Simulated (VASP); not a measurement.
Here is a VASP 6.6.1 calculation.

INCAR

```
PREC = Accurate
ENCUT = 750
EDIFF = 1E-6
ISMEAR = 0
SIGMA = 0.02
LREAL = F
LASPH = T
NELM = 120
ALGO = Normal
ISIF = 2
LWAVE = F
LCHARG = F
GGA = PE
NBANDS = 12
GGA_COMPAT = F
```

KPOINTS

```
regular mesh
0
Gamma
  10 10 10
```

POSCAR

```
LiF
1.0
    0.0000000000      2.0539768772      2.0539768772
    2.0539768772      0.0000000000      2.0539768772
    2.0539768772      2.0539768772      0.0000000000
Li F
1 1
Direct
    0.0000000000      0.0000000000      0.0000000000
    0.5000000000      0.5000000000      0.5000000000
```

Potentials or basis: VASP PAW PBE potentials, release 64 (Li_sv, F).

Command:

```sh
$ cat potpaw_PBE.64/Li_sv/POTCAR potpaw_PBE.64/F/POTCAR > POTCAR
$ mpirun -np 1 vasp_std > vasp.out
```

Q: Estimate the band gap on the k mesh.

A: 8.57 eV.

Q: What does it give for the pressure?

A: -2.5 GPa.

A k mesh can miss the band edges.

Timing: the PBE single point behind this (2 atoms in its input) needed 31 s of wall time on one MPI rank of Intel Xeon (Emerald Rapids). The host was shared with other jobs, which can slow a run.
